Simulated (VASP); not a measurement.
# Ta18N18O (a cell with a defect) in VASP: single point with PBEsol

Aim: the single point of Ta18N18O (a cell with a defect) with PBEsol.

Program: VASP 6.6.1. These are calculated values, not measurements. Logs are shortened: lines on timing, memory, paths and dates and some standing lists are left out, and cuts for length are marked.

## (1) The cell of the first run

The cell holds a defect, 37 atoms: a = 8.969 Å, b = 8.969 Å, c = 5.792 Å, α = 90.00°, β = 90.00°, γ = 120.00°.

## (2) Single point, PBEsol

INCAR reads:

```
SYSTEM = Ta18N18O
PREC = Accurate
ENCUT = 520
EDIFF = 1E-6
ISMEAR = 1
SIGMA = 0.1
LREAL = Auto
LASPH = .True.
NELM = 120
ALGO = Normal
ISIF = 2
LWAVE = .False.
LCHARG = .False.
GGA = PS
NBANDS = 171
GGA_COMPAT = .False.
```

KPOINTS reads:

```
Automatic mesh
0
Gamma
  2 2 3
  0 0 0
```

POSCAR reads:

```
Ta18N18O
1.0
    7.7675072900      4.4845723700      0.0000000000
   -7.7675072400      4.4845724600      0.0000000000
    0.0000000000      0.0000000000      5.7917586500
Ta N O
18 18 1
Direct
    0.0033637109      0.0117454218     -0.0207793534
    0.3317873808      0.6666094719     -0.0019501849
    0.6645865438      0.3347758480     -0.0003102685
    0.0051215877      0.6673407323      0.2492146319
    0.3346674017      0.3366431986      0.2491927042
    0.6660087189     -0.0005385796      0.2491890783
   -0.0020214425      0.3325454809      0.2491897690
    0.3331670908     -0.0029124136      0.2492134233
    0.6589571484      0.6616099986      0.2491913229
    0.0033496645      0.0117496567      0.5191878981
    0.3317895740      0.6666063867      0.5003471614
    0.6645881425      0.3347793780      0.4987079356
   -0.0005802580      0.6635823672      0.7492095687
    0.3314176184      0.3329786104      0.7491916121
    0.6682884666      0.0007668530      0.7491852237
   -0.0028500385      0.3335914889      0.7491872956
    0.3405451790      0.0011890765      0.7492137125
    0.6668557608      0.6675874026      0.7491923028
    0.1410829434      0.8674285821     -0.0261535415
    0.4633246913      0.5363920223     -0.0052807794
    0.7952216290      0.2027161034     -0.0014309989
    0.0685185370      0.5334046185      0.0007812826
    0.4014672285      0.2009471734      0.0010148904
    0.7363690260      0.8686194385     -0.0000502438
    0.1321872670      0.2675745894     -0.0012989146
    0.4662939584      0.9292587053      0.0011103709
    0.7984370713      0.5979444406      0.0027993224
    0.1410476347      0.8674734792      0.5246228622
    0.4633283259      0.5363888337      0.5036689504
    0.7952262844      0.2027136779      0.4998088102
    0.0685243242      0.5334155553      0.4976175932
    0.4014797549      0.2009582836      0.4973962442
    0.7363547409      0.8686078570      0.4984031923
    0.1321950796      0.2675839468      0.4996565249
    0.4662796410      0.9292533998      0.4972878143
    0.7984286356      0.5979379361      0.4956121575
   -0.0127819666     -0.1171332051      0.2491959847
```

Potentials or basis: VASP PAW PBE potentials, release 64 (Ta_pv, N, O).

On the command line:

```
cat potpaw_PBE.64/Ta_pv/POTCAR potpaw_PBE.64/N/POTCAR potpaw_PBE.64/O/POTCAR > POTCAR
mpirun -np 1 vasp_std > vasp.out
```

OUTCAR:

```text
SYSTEM = Ta18N18O
   PREC = Accurate
   ENCUT = 520
   EDIFF = 1E-6
   ISMEAR = 1
   LREAL = Auto
   LASPH = .True.
   NELM = 120
   ISIF = 2
   GGA = PS

 ion  position               nearest neighbor table
   1  0.003  0.012  0.979-  37 1.91  25 1.99  24 2.08  19 2.19  10 2.66  10 3.13  14 3.20  16 3.20
                            15 3.24   7 3.30  18 3.33   5 3.33  17 3.35   6 3.36  13 3.38   8 3.41
   2  0.332  0.667  0.998-  20 2.03  26 2.04  22 2.05  11 2.88  11 2.91   4 3.27  17 3.29   9 3.30
                             8 3.30  13 3.30   5 3.31  14 3.32  16 3.32   6 3.33  18 3.33   7 3.33
   3  0.665  0.335  1.000-  21 2.04  23 2.04  27 2.04  12 2.89  12 2.90  17 3.29   9 3.29   5 3.30
                            18 3.31  13 3.31  14 3.31  16 3.32   7 3.33   8 3.33   6 3.34  15 3.34
   4  0.005  0.667  0.249-  37 2.02  31 2.13  22 2.13  36 2.17  27 2.17  19 2.25  28 2.25  13 2.90
                            13 2.90   8 2.95   7 2.97   9 3.08  11 3.27   2 3.27  12 3.35   3 3.35
   5  0.335  0.337  0.249-  23 2.15  32 2.15  29 2.16  20 2.16  34 2.16  25 2.16  14 2.90  14 2.90
                             9 2.91   7 3.00   8 3.04   3 3.30  12 3.30  11 3.31   2 3.31   1 3.33
   6  0.666  0.999  0.249-  26 2.13  35 2.13  33 2.14  24 2.14  30 2.16  21 2.16  15 2.90  15 2.90
                             8 2.97   7 2.98   9 3.00   2 3.33  11 3.33   3 3.34  12 3.34  10 3.36
   7  0.998  0.333  0.249-  22 2.14  31 2.14  34 2.14  25 2.14  30 2.16  21 2.16  16 2.90  16 2.90
                             4 2.97   6 2.98   5 3.00  10 3.30   1 3.30   2 3.33  11 3.33   3 3.33
   8  0.333  0.997  0.249-  35 2.14  26 2.14  32 2.16  23 2.16  19 2.20  28 2.20  37 2.74  17 2.90
                            17 2.90   4 2.95   6 2.97   5 3.04  11 3.30   2 3.30  12 3.33   3 3.33
   9  0.659  0.662  0.249-  20 2.13  29 2.13  27 2.15  36 2.15  33 2.17  24 2.17  37 2.60  18 2.90
[... 24 lines left out ...]
  24  0.736  0.869  1.000-   1 2.08   6 2.14  15 2.15  18 2.15   9 2.17
[... 11 lines left out ...]
  36  0.798  0.598  0.496-  12 2.04   9 2.15  18 2.16  13 2.17   4 2.17
  37  0.987  0.883  0.249-   1 1.91  10 1.91   4 2.02   9 2.60   8 2.74

  LATTYP: Found a hexagonal cell.
 ALAT       =     8.9691448222
 C/A-ratio  =     0.6457425724

  Lattice vectors:

 A1 = (   7.7675072900,   4.4845723700,   0.0000000000)
 A2 = (  -7.7675072400,   4.4845724600,   0.0000000000)
 A3 = (   0.0000000000,   0.0000000000,   5.7917586500)

Analysis of symmetry for initial positions (statically):
=====================================================================
 Subroutine PRICEL returns:
 Original cell was already a primitive cell.

 Routine SETGRP: Setting up the symmetry group for a
 hexagonal supercell.

 Subroutine GETGRP returns: Found  1 space group operations
 (whereof  1 operations were pure point group operations)
 out of a pool of 24 trial point group operations.

The static configuration has the point symmetry C_1 .

Analysis of symmetry for dynamics (positions and initial velocities):
=====================================================================
[... 179 lines left out ...]
   EFERMI_NEDOS =   21; number of points for ismear=-14 and -15
   IALGO  =     38    algorithm
   IMIX   =      4    mixing-type and parameters
     AMIX     =   0.40;   BMIX     =  1.00
     AMIX_MAG =   1.60;   BMIX_MAG =  1.00
  volume/ion in A,a.u.               =      10.91        73.59
  Fermi-wavevector in a.u.,A,eV,Ry     =   1.473136  2.783824 29.526413  2.170130
  Thomas-Fermi vector in A             =   2.588066
   LORBIT       =      0    0 simple, 1 ext, 2 COOP (PROOUT), +10 PAW based schemes
   GGA     = PS    functional components
   LHFCALC =     F    Hartree Fock is set to
   AEXX    =    0.0000 exact exchange contribution
   IVDW    =     0    specifies the selected vdW correction
   LEPSILON=     F    determine dielectric tensor
   LRPA    =     F    only Hartree local field effects (RPA)
 non-spin polarized calculation
 Methfessel and Paxton  Order N= 1 SIGMA  =   0.10
  energy-cutoff  :      520.00
  volume of cell :      403.50
 maximum number of plane-waves:     10872
 NGX is ok and might be reduce to    70

 number of electron     293.9999998 magnetization

 Free energy of the ion-electron system (eV)
  ---------------------------------------------------
  ext. energy  EPLUGINS =         0.00000000
  ---------------------------------------------------
  free energy    TOTEN  =      -433.85018750 eV

  energy without entropy =     -433.85307901  energy(sigma->0) =     -433.85115134

 E-fermi :   8.2620     XC(G=0): -13.3087

 val. band max:        8.2082337696   @ k =   0.5000   0.5000   0.0000
 cond. band min:       8.5704190032   @ k =   0.0000   0.0000   0.3333
 fundamental gap:      0.3621852337
 Fermi energy:         8.2620458230

 k-point     1 :       0.0000    0.0000    0.0000
  band No.  band energies     occupation
      1     -28.1499      2.00000
      2     -28.0755      2.00000
      3     -28.0131      2.00000
      4     -27.9746      2.00000
      5     -27.9729      2.00000
      6     -27.9406      2.00000
[... 1285 lines left out ...]
    158       9.7787     -0.00000
    159       9.9423     -0.00000
 [bands above 159 left out]

------------------------ aborting loop because EDIFF is reached ----------------------------------------

  FORCE on cell =-STRESS in cart. coord.  units (eV):
  Direction    XX          YY          ZZ          XY          YZ          ZX
  --------------------------------------------------------------------------------------
  -------------------------------------------------------------------------------------
  Total       14.6833230     14.8839433     23.8002966     -2.1386589     -0.0017193      0.0062788
  in kB       58.3031171     59.0997208     94.5039129     -8.4919796     -0.0068268      0.0249312
  external PRESSURE =      70.6355836 kB  Pullay stress =       0.0000000 kB

 VOLUME and BASIS-vectors are now :
 -----------------------------------------------------------------------------
  energy-cutoff  :      520.00
  volume of cell :      403.50
      direct lattice vectors                 reciprocal lattice vectors
     7.767507290  4.484572370  0.000000000     0.064370716  0.111493349  0.000000000
    -7.767507240  4.484572460  0.000000000    -0.064370715  0.111493350  0.000000000
     0.000000000  0.000000000  5.791758650     0.000000000  0.000000000  0.172659128

 POSITION                                       TOTAL-FORCE (eV/Angst)
 -----------------------------------------------------------------------------------
     -0.06510      0.06776      5.67141         0.259866      0.716530      0.320353
     -2.60073      4.47738      5.78046         0.061147      0.035780      0.014291
      2.56181      4.48171      5.78996         0.093122      0.075294     -0.051590
     -5.14379      3.01571      1.44339         0.115818     -0.064638     -0.001187
     -0.01535      3.01054      1.44326         0.128944     -0.516479     -0.000581
     -2.59010      7.46892      1.44324         0.069054     -0.012095      0.000511
[... 29 lines left out ...]
      1.55731      6.26211      2.87047         0.071967     -0.076207      0.031757
      0.81055      8.38653      1.44328        -0.725133     -5.028446     -0.000388
 -----------------------------------------------------------------------------------
    total drift:                                0.002001     -0.004428      0.001396

  FREE ENERGIE OF THE ION-ELECTRON SYSTEM (eV)
  ---------------------------------------------------
  free  energy   TOTEN  =      -433.8501875023 eV

  energy  without entropy=     -433.8530790074  energy(sigma->0) =     -433.85115134
```

stdout:

```text
POSCAR found type information on POSCAR TaN O
 POSCAR found :  3 types and      37 ions
 scaLAPACK will be used
 -----------------------------------------------------------------------------
|                                                                             |
|                                                                             |
|     You enforced a specific xc type in the INCAR file but a different       |
|     I HOPE YOU KNOW WHAT YOU ARE DOING!                                     |
|                                                                             |
 -----------------------------------------------------------------------------

 LDA part: xc-table for (Slater+PW92), standard interpolation
 POSCAR, INCAR and KPOINTS ok, starting setup
 FFT: planning ... GRIDC
 FFT: planning ... GRID_SOFT
 FFT: planning ... GRID
 WAVECAR not read
 entering main loop
```

Wall time 30 min (1 thread of Intel Xeon 8259CL, shared host); peak memory 0.75 GiB.

Results:

| Property | Result |
| --- | --- |
| Free energy | -433.8502 eV |
| Pressure | 7.1 GPa |
| Largest force | 5.080 eV/Å |
| Band gap on the k mesh | 0.36 eV |

Forces on the atoms (eV/Å):
```
Ta   0.260  0.717  0.320
Ta   0.061  0.036  0.014
Ta   0.093  0.075 -0.052
Ta   0.116 -0.065 -0.001
Ta   0.129 -0.516 -0.001
Ta   0.069 -0.012  0.001
Ta  -0.025  0.058  0.000
Ta  -0.043  0.354  0.000
Ta   0.075  0.391  0.000
Ta   0.260  0.718 -0.323
Ta   0.061  0.037 -0.014
Ta   0.095  0.074  0.052
Ta  -0.193  0.187  0.001
Ta  -0.028  0.090  0.000
Ta   0.083  0.088  0.000
Ta  -0.190  0.105  0.002
Ta   0.049  0.208 -0.001
Ta   0.027  0.064  0.001
N   -0.220  0.427  0.462
N    0.072  0.086  0.231
N    0.061  0.024  0.045
N   -0.033  0.060 -0.071
N    0.067  0.235 -0.118
N    0.016  0.196 -0.100
N   -0.212  0.223 -0.162
N    0.089  0.037 -0.054
N    0.072 -0.078 -0.032
N   -0.213  0.426 -0.465
N    0.071  0.086 -0.231
N    0.060  0.024 -0.045
N   -0.033  0.059  0.071
N    0.067  0.233  0.117
N    0.016  0.198  0.103
N   -0.212  0.222  0.165
N    0.089  0.038  0.054
N    0.072 -0.076  0.032
O   -0.725 -5.028  0.000
```

Stress tensor (GPa, compression positive):
```
 5.83 -0.85  0.00
-0.85  5.91  0.00
 0.00  0.00  9.45
```

Caveat: the PAW data sets were made with another functional, which shifts forces and pressure a little; spin-orbit coupling is left out, which moves the levels of the heavy elements.
